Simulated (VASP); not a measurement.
Set up this calculation in VASP 6.6.1, as the native input.

- Task: single point
- Functional: LDA
- Potentials or basis: VASP PAW LDA potentials, release 64 (Zn, Cu_sv_GW)
- Cutoff: 820 eV
- k mesh: 16 × 16 × 16
- Occupations: gaussian, width 0.15 eV
- Spin: no spin polarisation
- Dipole correction: no
- Further INCAR settings: ALGO = Normal; EDIFF = 1e-06; NBANDS = 22

The structure of ZnCu lies in POSCAR:

```
ZnCu
1.0
    2.9450000000      0.0000000000      0.0000000000
    0.0000000000      2.9450000000      0.0000000000
    0.0000000000      0.0000000000      2.9450000000
Zn Cu
1 1
Direct
    0.4877472354      0.4877472354      0.4877472354
    0.0000000000      0.0000000000      0.0000000000
```

This cell differs from its parent crystal: all Zn atoms moved +0.062 Å, as atom 1 towards its neighbour atom 2 (Cu) at 2.550 Å.

These files were run (other wordings do the same):

INCAR

```
SYSTEM = ZnCu
PREC = Accurate
ENCUT = 820
EDIFF = 1E-6
ISMEAR = 0
SIGMA = 0.15
LREAL = .FALSE.
LASPH = .TRUE.
NELM = 120
ALGO = Normal
ISIF = 2
LWAVE = .FALSE.
LCHARG = .FALSE.
NBANDS = 22
GGA_COMPAT = .FALSE.
```

KPOINTS

```
Automatic mesh
0
G
  16 16 16
  0 0 0
```

Potentials or basis: VASP PAW LDA potentials, release 64 (Zn, Cu_sv_GW).

Command:

```sh
$ cat potpaw_LDA.64/Zn/POTCAR potpaw_LDA.64/Cu_sv_GW/POTCAR > POTCAR
$ mpirun -np 1 vasp_std > vasp.out
```

It gave:

- Pressure: -10.1 GPa
- Largest force: 0.250 eV/Å
- Band gap on the k mesh: zero (an odd number of electrons rules out a gap without spin polarisation)

Caveat: the cell differs from its parent crystal (all Zn atoms moved +0.062 Å, as atom 1 towards its neighbour atom 2 (Cu) at 2.550 Å); the cell stands under tension.

Wall time 2.6 min on 1 thread of Intel(R) Xeon(R) 6975P-C (Granite Rapids), with other jobs on the host, peak memory 0.63 GiB.
